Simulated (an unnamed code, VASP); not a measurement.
## One calculation of Cu16O, two programs

The input INCAR:

```
SYSTEM = Cu16O
ALGO     = Normal         ! electronic algorithm
EDIFF    = 1E-6           ! SCF threshold, eV
ENCUT    = 520            ! plane-wave cutoff, eV
GGA      = PE             ! functional
GGA_COMPAT= .False.      
ISIF     = 2              ! what is computed and relaxed
ISMEAR   = 1              ! smearing method
IVDW     = 12             ! dispersion correction
LASPH    = .True.         ! aspherical terms in the spheres
LCHARG   = .False.        ! write CHGCAR
LREAL    = .False.        ! projectors in reciprocal space
LWAVE    = .False.        ! write WAVECAR
NBANDS   = 105            ! bands
NELM     = 120            ! most SCF steps
NELMDL   = -8           
PREC     = Accurate       ! precision mode
SIGMA    = 0.1            ! smearing width, eV
```

Contents of KPOINTS:

```
k-points
0
Gamma
  2 2 1
  0 0 0
```

POSCAR

```
Cu16O
1.0
    5.1053109602      0.0000000000      0.0000000000
    0.0000000000      5.1053109602      0.0000000000
    0.0000000000      0.0000000000     21.9150000000
Cu O
16 1
Direct
    0.2500000000      0.2500000000      0.1140771200
    0.7500000000      0.2500000000      0.1140771200
    0.2500000000      0.7500000000      0.1140771200
    0.7500000000      0.7500000000      0.1140771200
    0.0000000000      0.0000000000      0.1964407900
    0.5000000000      0.0000000000      0.1964407900
    0.0000000000      0.5000000000      0.1964407900
    0.5000000000      0.5000000000      0.1964407900
    0.2508355400      0.2508809800      0.2801981100
    0.7506986600      0.2505096700      0.2769926900
    0.2504446400      0.7507536600      0.2769938700
    0.7503162700      0.7504348100      0.2738486300
    0.0038062800      0.0039088000      0.3586992400
    0.4987689200      0.0035102200      0.3586489600
    0.0033039600      0.4988744000      0.3586362000
    0.4986682100      0.4988265500      0.3586706600
   -0.2484621800     -0.2484204800      0.3951815000
```

Input for the unnamed code:

```yaml
crystal:
  lattice:
    - [5.1053109602, 0.0, 0.0]
    - [0.0, 5.1053109602, 0.0]
    - [0.0, 0.0, 21.915]
  atoms:
    - { symbol: Cu, position: [0.25, 0.25, 0.11407712] }
    - { symbol: Cu, position: [0.75, 0.25, 0.11407712] }
    - { symbol: Cu, position: [0.25, 0.75, 0.11407712] }
    - { symbol: Cu, position: [0.75, 0.75, 0.11407712] }
    - { symbol: Cu, position: [0.0, 0.0, 0.19644079] }
    - { symbol: Cu, position: [0.5, 0.0, 0.19644079] }
    - { symbol: Cu, position: [0.0, 0.5, 0.19644079] }
    - { symbol: Cu, position: [0.5, 0.5, 0.19644079] }
    - { symbol: Cu, position: [0.25083554, 0.25088098, 0.28019811] }
    - { symbol: Cu, position: [0.75069866, 0.25050967, 0.27699269] }
    - { symbol: Cu, position: [0.25044464, 0.75075366, 0.27699387] }
    - { symbol: Cu, position: [0.75031627, 0.75043481, 0.27384863] }
    - { symbol: Cu, position: [0.00380628, 0.0039088, 0.35869924] }
    - { symbol: Cu, position: [0.49876892, 0.00351022, 0.35864896] }
    - { symbol: Cu, position: [0.00330396, 0.4988744, 0.3586362] }
    - { symbol: Cu, position: [0.49866821, 0.49882655, 0.35867066] }
    - { symbol: O, position: [-0.24846218, -0.24842048, 0.3951815] }
hamiltonian:
  xc: pbe
  dispersion: d3bj
kpoints:
  mp_grid: { grid: [2, 2, 1] }
scf:
  occupations: { method: methfessel_paxton, width: 0.1 }
  max_iter: 140
  lower_state_search: "off"
output:
  forces: true
```

Alike in both runs: task single point; functional PBE; dispersion D3(BJ); k mesh 2 × 2 × 1; occupations methfessel-paxton of order 1, width 0.1 eV; no spin polarisation.

|  | VASP | unnamed code |
| --- | --- | --- |
| version | VASP 6.6.1 | unnamed code |
| potentials or method | VASP PAW PBE potentials, release 64 (Cu, O) | scalar-relativistic, plane waves, PAW |
| plane-wave cutoff (eV) | 520 | 420 |
| valence electrons in the cell | 182 | 310 |

VASP gave:

- rms of the force components (eV/Å): 0.091

Problem. Which values does the unnamed code return?

Solution. rms of the force components (eV/Å): 0.096.

Atom by atom the forces differ by 0.015 eV/Å (rms over components). VASP's potentials hold 182 valence electrons a cell and the unnamed code's 310, so a difference there can come from the potentials and not from the codes.

The k mesh is coarse, so the values compare programs but aren't converged.

Run times:

- unnamed code: 2.5 s of wall time on 1 NVIDIA H100 GPU, with 2 threads of an AMD EPYC 7R13 (Zen 3).

Each run was timed once on a host shared with other jobs, which can slow it. A run may also have computed things that aren't shown. The unnamed code was a development build.
